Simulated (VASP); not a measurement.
InGaN2: single point with r2SCAN

InGaN2:

```
In Ga N
1.0
    -3.36700    0.00000    0.00000
     0.00000    5.83182    0.00000
     1.68350   -2.91591   -5.44400
In Ga N
2 2 4
Direct
  0.00000 0.33333 0.00000
  0.75000 0.41667 0.50000
  0.50000 0.83333 0.00000
  0.25000 0.91667 0.50000
  0.81150 0.14483 0.62300
  0.31150 0.64483 0.62300
  0.56150 0.22817 0.12300
  0.06150 0.72817 0.12300
```

```json
{
 "Program": "VASP 6.6.1",
 "Task": "single point",
 "Functional": "r2SCAN",
 "Potentials or basis": "VASP PAW PBE potentials, release 64 (In_d, Ga_d, N)",
 "Cutoff": "660 eV",
 "k mesh": "6 × 6 × 6",
 "Occupations": "gaussian, width 0.1 eV",
 "Spin": "no spin polarisation",
 "Dipole correction": "no",
 "Further INCAR settings": "ALGO = Normal; EDIFF = 1e-06; NBANDS = 46"
}
```

```json
{"Pressure": "4.5 GPa", "Largest force": "3.055 eV/Å", "Band gap on the k mesh": "0.85 eV"}
```

Forces in eV/Å, atoms in the order of the input:
```
In   0.000 -0.418 -0.015
In   0.000 -0.007 -0.104
Ga   0.000  0.442 -0.134
Ga   0.000  0.011 -0.105
N    0.000 -2.433  1.847
N    0.000  2.426 -1.667
N    0.000 -2.429  0.948
N    0.000  2.408 -0.770
```

Stress tensor (GPa, compression positive):
```
4.16 0.00 0.00
0.00 3.73 0.21
0.00 0.21 5.47
```

Levels at points of the mesh, in eV from the valence-band top:
```csv
k point,band 32,band 33,band 34,band 35,band 36,band 37,band 38,band 39,band 40,band 41
"(0.00, 0.00, 0.00)",-1.02,-1.00,-0.06,-0.02,0.00,0.85,3.45,4.22,4.48,7.59
"(0.50, 0.00, 0.00)",-2.83,-2.41,-2.23,-1.59,-1.25,5.15,5.65,5.78,6.07,7.02
"(0.00, 0.50, 0.00)",-1.55,-1.21,-1.04,-0.59,-0.46,3.33,3.83,5.35,5.66,6.83
"(0.00, 0.50, 0.50)",-1.81,-0.99,-0.82,-0.78,-0.57,3.44,3.85,4.92,5.91,6.79
"(0.50, 0.50, 0.00)",-1.94,-1.89,-1.82,-1.72,-0.98,4.05,4.11,5.04,5.17,5.97
"(0.00, 0.00, 0.50)",-1.18,-0.56,-0.55,-0.54,-0.40,3.30,3.38,4.95,5.22,5.96
```

It took 41 min on 1 thread of AMD EPYC 7R13 Processor (Zen 3), with other jobs on the host, peak memory 0.55 GiB.

Caveat: the cell stands under pressure; the PAW data sets were made with another functional, which shifts forces and pressure a little; spin-orbit coupling is left out, which moves the levels of the heavy elements.
